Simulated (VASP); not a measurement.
A run of VASP 6.6.1 is set up as follows.

Contents of INCAR:

```
PREC = Accurate
ENCUT = 600
EDIFF = 1E-6
ISMEAR = 0
SIGMA = 0.1
LREAL = F
LASPH = T
NELM = 120
ALGO = Normal
ISIF = 2
LWAVE = F
LCHARG = T
GGA = PE
LELF = T
LVHAR = T
NBANDS = 18
GGA_COMPAT = F
```

KPOINTS

```
Automatic mesh
0
Gamma
  12 12 12
```

The input POSCAR:

```
Be3Sn
1.0
    3.7323065301      0.0000000000      0.0000000000
    0.0000000000      3.7323065301      0.0000000000
    0.0000000000      0.0000000000      3.7323065301
Be Sn
3 1
Direct
    0.0000000000      0.5000000000      0.5000000000
    0.5000000000      0.0000000000      0.5000000000
    0.5000000000      0.5000000000      0.0000000000
    0.0000000000      0.0000000000      0.0000000000
```

Potentials or basis: VASP PAW PBE potentials, release 64 (Be, Sn_d).

Launch:

```bash
$ cat potpaw_PBE.64/Be/POTCAR potpaw_PBE.64/Sn_d/POTCAR > POTCAR
$ mpirun -np 1 vasp_std > vasp.out
```

(1) Estimate the band gap on the k mesh.

(2) Estimate the pressure.

## Answers

(1) zero (bands 10 and 11 overlap by 4.03 eV).

(2) 0.0 GPa.

Caveat: spin-orbit coupling is left out, which moves the levels of the heavy elements.

Run time: the PBE single point behind this (4 atoms in its input) took 74 s of wall time on one MPI rank of Intel Xeon 8481C. The host was shared with other jobs.
